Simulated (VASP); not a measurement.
# MoSeS in VASP: single point with r2SCAN

Aim: the single point of MoSeS with r2SCAN.

Everything below comes from runs of VASP 6.6.1. Logs are shortened: lines on timing, memory, paths and dates and some standing lists are left out, and cuts for length are marked.

**1. The cell of the first run**

The cell holds a slab with vacuum, 3 atoms: a = 3.248 Å, b = 3.248 Å, c = 24.800 Å, α = 90.00°, β = 90.00°, γ = 120.00°.

**2. Single point, r2SCAN**

POSCAR reads:

```
MoSeS
1.0
    3.2480691460      0.0000000000      0.0000000000
   -1.6240345730      2.8129103937      0.0000000000
    0.0000000000      0.0000000000     24.8000000000
S Mo Se
1 1 1
Direct
    0.6666666667      0.3333333333      0.2979666318
    0.3333333333      0.6666666667      0.3592535474
    0.6666666667      0.3333333333      0.4273121665
```

INCAR.step1 reads:

```
PREC = Accurate ; ENCUT = 440
ISMEAR = 0 ; SIGMA = 0.04
LREAL = False ; LASPH = True
NELM = 120 ; LDIPOL = True
IDIPOL = 3 ; DIPOL = 0.5 0.5 0.362
NBANDS = 20 ; GGA = PE
ALGO = Normal ; EDIFF = 1E-5
LWAVE = True ; LCHARG = False
GGA_COMPAT = False ; NELMDL = -8
```

INCAR.step2 reads:

```
PREC = Accurate ; ENCUT = 440
EDIFF = 1E-6 ; ISMEAR = 0
SIGMA = 0.04 ; LREAL = False
LASPH = True ; NELM = 120
ALGO = Normal ; ISIF = 2
LWAVE = False ; LCHARG = False
LDIPOL = True ; IDIPOL = 3
DIPOL = 0.5 0.5 0.362 ; METAGGA = R2SCAN
LMIXTAU = True ; NBANDS = 20
ISTART = 1 ; GGA_COMPAT = False
```

KPOINTS reads:

```
regular mesh
0
Gamma
  12 12 1
```

Potentials or basis: VASP PAW PBE potentials, release 64 (S, Mo_sv, Se).

Started as:

```sh
$ cat potpaw_PBE.64/S/POTCAR potpaw_PBE.64/Mo_sv/POTCAR potpaw_PBE.64/Se/POTCAR > POTCAR
$ cp INCAR.step1 INCAR
$ mpirun -np 1 vasp_std > vasp.out
$ cp INCAR.step2 INCAR
$ mpirun -np 1 vasp_std > vasp.out
```

OUTCAR:

```text
PREC = Accurate
   ENCUT = 440
   EDIFF = 1E-6
   ISMEAR = 0
   LREAL = False
   LASPH = True
   NELM = 120
   ISIF = 2
   METAGGA = R2SCAN
   ISTART = 1

 ion  position               nearest neighbor table
   1  0.667  0.333  0.298-   2 2.41   2 2.41   2 2.41
   2  0.333  0.667  0.359-   1 2.41   1 2.41   1 2.41   3 2.52   3 2.52   3 2.52
   3  0.667  0.333  0.427-   2 2.52   2 2.52   2 2.52

  LATTYP: Found a hexagonal cell.
 ALAT       =     3.2480691460
 C/A-ratio  =     7.6353054339

  Lattice vectors:

 A1 = (   3.2480691460,   0.0000000000,   0.0000000000)
 A2 = (  -1.6240345730,   2.8129103937,   0.0000000000)
 A3 = (   0.0000000000,   0.0000000000,  24.8000000000)

Analysis of symmetry for initial positions (statically):
=====================================================================
 Subroutine PRICEL returns:
 Original cell was already a primitive cell.

 Routine SETGRP: Setting up the symmetry group for a
 hexagonal supercell.

 Subroutine GETGRP returns: Found  6 space group operations
 (whereof  6 operations were pure point group operations)
 out of a pool of 24 trial point group operations.

The static configuration has the point symmetry C_3v.

Analysis of symmetry for dynamics (positions and initial velocities):
=====================================================================
 Subroutine PRICEL returns:
 Original cell was already a primitive cell.

 Routine SETGRP: Setting up the symmetry group for a
 hexagonal supercell.

 Subroutine GETGRP returns: Found  6 space group operations
 (whereof  6 operations were pure point group operations)
 out of a pool of 24 trial point group operations.

The dynamic configuration has the point symmetry C_3v.

 Subroutine INISYM returns: Found  6 space group operations
 (whereof  6 operations are pure point group operations),
 and found     1 'primitive' translations

----------------------------------------------------------------------------------------

                                     Primitive cell

  volume of cell :     226.5859

  direct lattice vectors                    reciprocal lattice vectors
     3.248069146  0.000000000  0.000000000     0.307875219  0.177751841  0.000000000
    -1.624034573  2.812910394  0.000000000     0.000000000  0.355503681  0.000000000
     0.000000000  0.000000000 24.800000000     0.000000000  0.000000000  0.040322581

  length of vectors
     3.248069146  3.248069146 24.800000000     0.355503681  0.355503681  0.040322581

  position of ions in fractional coordinates (direct lattice)
     0.666666667  0.333333333  0.297966632
     0.333333333  0.666666667  0.359253547
     0.666666667  0.333333333  0.427312167

  ion indices of the primitive-cell ions
   primitive index   ion index
                 1           1
                 2           2
                 3           3

----------------------------------------------------------------------------------------

 KPOINTS: regular mesh

Automatic generation of k-mesh.
 Grid dimensions read from file:
 generate k-points for:   12   12    1

 Generating k-lattice:

  Cartesian coordinates                     Fractional coordinates (reciprocal lattice)
     0.025656268  0.014812653  0.000000000     0.083333333  0.000000000  0.000000000
     0.000000000  0.029625307  0.000000000     0.000000000  0.083333333  0.000000000
     0.000000000  0.000000000  0.040322581     0.000000000  0.000000000  1.000000000

  Length of vectors
     0.029625307  0.029625307  0.040322581

  Shift w.r.t. Gamma in fractional coordinates (k-lattice)
     0.000000000  0.000000000  0.000000000

 Subroutine IBZKPT returns following result:
 ===========================================

 Found     19 irreducible k-points:

 Following reciprocal coordinates:
            Coordinates               Weight
  0.000000  0.000000  0.000000      1.000000
  0.083333  0.000000  0.000000      6.000000
  0.166667  0.000000  0.000000      6.000000
  0.250000  0.000000  0.000000      6.000000
  0.333333  0.000000  0.000000      6.000000
  0.416667  0.000000  0.000000      6.000000
[... 11 lines left out ...]
  0.333333  0.250000  0.000000     12.000000
  0.333333  0.333333  0.000000      2.000000
   k-points           NKPTS =     19   k-points in BZ     NKDIM =     19   number of bands    NBANDS=     20
   number of dos      NEDOS =    301   number of ions     NIONS =      3
   total plane-waves  NPLWV = 103680
   dimension x,y,z NGX =    24 NGY =   24 NGZ =  180
   dimension x,y,z NGXF=    48 NGYF=   48 NGZF=  360
   ions per type =               1   1   1
   NGX,Y,Z   is equivalent  to a cutoff of  12.28, 12.28, 12.07 a.u.
   NGXF,Y,Z  is equivalent  to a cutoff of  24.57, 24.57, 24.13 a.u.
 SYSTEM =  unknown system
   PREC   = accura    normal or accurate (medium, high low for compatibility)
   ISTART =      1    job   : 0-new  1-cont  2-samecut
   ICHARG =      0    charge: 1-file 2-atom 10-const
   ISPIN  =      1    spin polarized calculation?
   LNONCOLLINEAR =      F non collinear calculations
   LSORBIT =      F    spin-orbit coupling
   LASPH  =      T    aspherical Exc in radial PAW
   ENCUT  =  440.0 eV  32.34 Ry    5.69 a.u.   5.56  5.56 42.42*2*pi/ulx,y,z
   NELM   =    120;   NELMIN=  2; NELMDL=  0     # of ELM steps
   EDIFF  = 0.1E-05   stopping-criterion for ELM
   LREAL  =      F    real-space projection
   EDIFFG = 0.1E-04   stopping-criterion for IOM
   NSW    =      0    number of steps for IOM
   IBRION =     -1    ionic relax: 0-MD 1-quasi-New 2-CG
   NFREE  =      0    steps in history (QN), initial steepest desc. (CG)
   ISIF   =      2    stress and relaxation
   ISYM   =      2    0-nonsym 1-usesym 2-fastsym
   POTIM  = 0.5000    time-step for ionic-motion
   TEBEG  =    0.0;   TEEND  =   0.0 temperature during run
   PSTRESS=    0.0 pullay stress
   NELECT =      26.0000    total number of electrons
   NUPDOWN=      -1.0000    fix difference up-down
   EMIN   =  10.00;   EMAX   =-10.00  energy-range for DOS
   EFERMI =   0.00;   METHOD = LEGACY
   ISMEAR =     0;   SIGMA  =   0.04  broadening in eV -4-tet -1-fermi 0-gaus
   EFERMI_NEDOS =   21; number of points for ismear=-14 and -15
   IALGO  =     38    algorithm
   IMIX   =      4    mixing-type and parameters
     AMIX     =   0.40;   BMIX     =  1.00
     AMIX_MAG =   1.60;   BMIX_MAG =  1.00
  volume/ion in A,a.u.               =      75.53       509.69
  Fermi-wavevector in a.u.,A,eV,Ry     =   0.795527  1.503328  8.610630  0.632863
  Thomas-Fermi vector in A             =   1.901872
   LORBIT       =      0    0 simple, 1 ext, 2 COOP (PROOUT), +10 PAW based schemes
   METAGGA = R2SCAN    functional components
   LHFCALC =     F    Hartree Fock is set to
   AEXX    =    0.0000 exact exchange contribution
   IVDW    =     0    specifies the selected vdW correction
   LEPSILON=     F    determine dielectric tensor
   LRPA    =     F    only Hartree local field effects (RPA)
 non-spin polarized calculation
 Gauss-broadening in eV      SIGMA  =   0.04
  energy-cutoff  :      440.00
  volume of cell :      226.59
 maximum number of plane-waves:      4815
 NGX is ok and might be reduce to    24
   NGX = 11   NGY = 11   NGZ = 85

 number of electron      26.0000001 magnetization

 dipolmoment           0.000000      0.000000     -0.036163 electrons x Angstroem

 Free energy of the ion-electron system (eV)
  ---------------------------------------------------
  ext. energy  EPLUGINS =         0.00000000
  ---------------------------------------------------
  free energy    TOTEN  =       -50.92054576 eV

  energy without entropy =      -50.92054576  energy(sigma->0) =      -50.92054576

 E-fermi :  -2.4299     XC(G=0):  -3.1600

 val. band max:       -2.7727865995   @ k =   0.0000   0.0000   0.0000
 cond. band min:      -1.1741093426   @ k =   0.3333   0.3333   0.0000
 fundamental gap:      1.5986772569
 Fermi energy:        -2.4299351602

 k-point     1 :       0.0000    0.0000    0.0000
  band No.  band energies     occupation
      1     -65.5899      2.00000
      2     -39.0083      2.00000
      3     -38.8217      2.00000
      4     -38.8217      2.00000
      5     -17.6737      2.00000
      6     -16.3091      2.00000
[... 12 lines left out ...]
     19       3.1812      0.00000
     20       3.3630      0.00000

 k-point     2 :       0.0833    0.0000    0.0000
  band No.  band energies     occupation
      1     -65.5877      2.00000
      2     -39.0037      2.00000
      3     -38.8441      2.00000
      4     -38.8268      2.00000
      5     -17.5712      2.00000
      6     -16.2617      2.00000
[... 12 lines left out ...]
     19       3.3373      0.00000
     20       3.5265      0.00000

 k-point     3 :       0.1667    0.0000    0.0000
  band No.  band energies     occupation
      1     -65.5819      2.00000
      2     -38.9912      2.00000
      3     -38.9047      2.00000
      4     -38.8407      2.00000
      5     -17.2785      2.00000
      6     -16.1274      2.00000
[... 12 lines left out ...]
     19       3.7414      0.00000
     20       3.9275      0.00000

 k-point     4 :       0.2500    0.0000    0.0000
  band No.  band energies     occupation
      1     -65.5739      2.00000
      2     -38.9867      2.00000
      3     -38.9739      2.00000
      4     -38.8595      2.00000
      5     -16.8419      2.00000
      6     -15.9309      2.00000
[... 314 lines left out ...]
 k-point    18 :       0.3333    0.2500    0.0000
  band No.  band energies     occupation
      1     -65.5549      2.00000
      2     -39.0917      2.00000
      3     -38.9911      2.00000
      4     -38.9331      2.00000
      5     -15.5699      2.00000
      6     -15.3600      2.00000
[... 12 lines left out ...]
     19       5.5716      0.00000
     20       6.8443      0.00000

 k-point    19 :       0.3333    0.3333    0.0000
  band No.  band energies     occupation
      1     -65.5538      2.00000
      2     -39.0680      2.00000
      3     -39.0284      2.00000
      4     -38.9308      2.00000
      5     -15.4889      2.00000
      6     -15.3184      2.00000
[... 12 lines left out ...]
     19       4.9220      0.00000
     20       7.2485      0.00000

------------------------ aborting loop because EDIFF is reached ----------------------------------------

 vacuum level on the upper side and lower side of the slab       (xc-potential included)        -0.332         0.368

  FORCE on cell =-STRESS in cart. coord.  units (eV):
  Direction    XX          YY          ZZ          XY          YZ          ZX
  --------------------------------------------------------------------------------------
  -------------------------------------------------------------------------------------
  Total        0.0740620      0.0740620      0.0184854      0.0000000      0.0000000      0.0000000
  in kB        0.5236883      0.5236883      0.1307094      0.0000000      0.0000000      0.0000000
  external PRESSURE =       0.3926954 kB  Pullay stress =       0.0000000 kB

 VOLUME and BASIS-vectors are now :
 -----------------------------------------------------------------------------
  energy-cutoff  :      440.00
  volume of cell :      226.59
      direct lattice vectors                 reciprocal lattice vectors
     3.248069146  0.000000000  0.000000000     0.307875219  0.177751841  0.000000000
    -1.624034573  2.812910394  0.000000000     0.000000000  0.355503681  0.000000000
     0.000000000  0.000000000 24.800000000     0.000000000  0.000000000  0.040322581

 POSITION                                       TOTAL-FORCE (eV/Angst)
 -----------------------------------------------------------------------------------
      1.62403      0.93764      7.38957        -0.000000     -0.000000     -0.002382
     -0.00000      1.87527      8.90949         0.000000      0.000000     -0.036146
      1.62403      0.93764     10.59734         0.000000      0.000000      0.038528
 -----------------------------------------------------------------------------------
    total drift:                                0.000001      0.000000      0.000208

  FREE ENERGIE OF THE ION-ELECTRON SYSTEM (eV)
  ---------------------------------------------------
  free  energy   TOTEN  =       -50.9205457623 eV

  energy  without entropy=      -50.9205457623  energy(sigma->0) =      -50.92054576

 vacuum level on the upper side and lower side of the slab         2.717         3.434
```

It took 5.5 min on 1 thread of Intel Xeon 8481C, shared host; peak memory 0.39 GiB.

Results:

```yaml
Free_energy: -50.9205 eV
Largest_force: 0.039 eV/Å
Band_gap_on_the_k_mesh: 1.60 eV (least direct gap 1.66 eV)
```

Forces on the atoms (eV/Å):
```
S    0.000  0.000 -0.002
Mo   0.000  0.000 -0.036
Se   0.000  0.000  0.039
```

Caveat: the PAW data sets were made with another functional, which shifts forces and pressure a little.
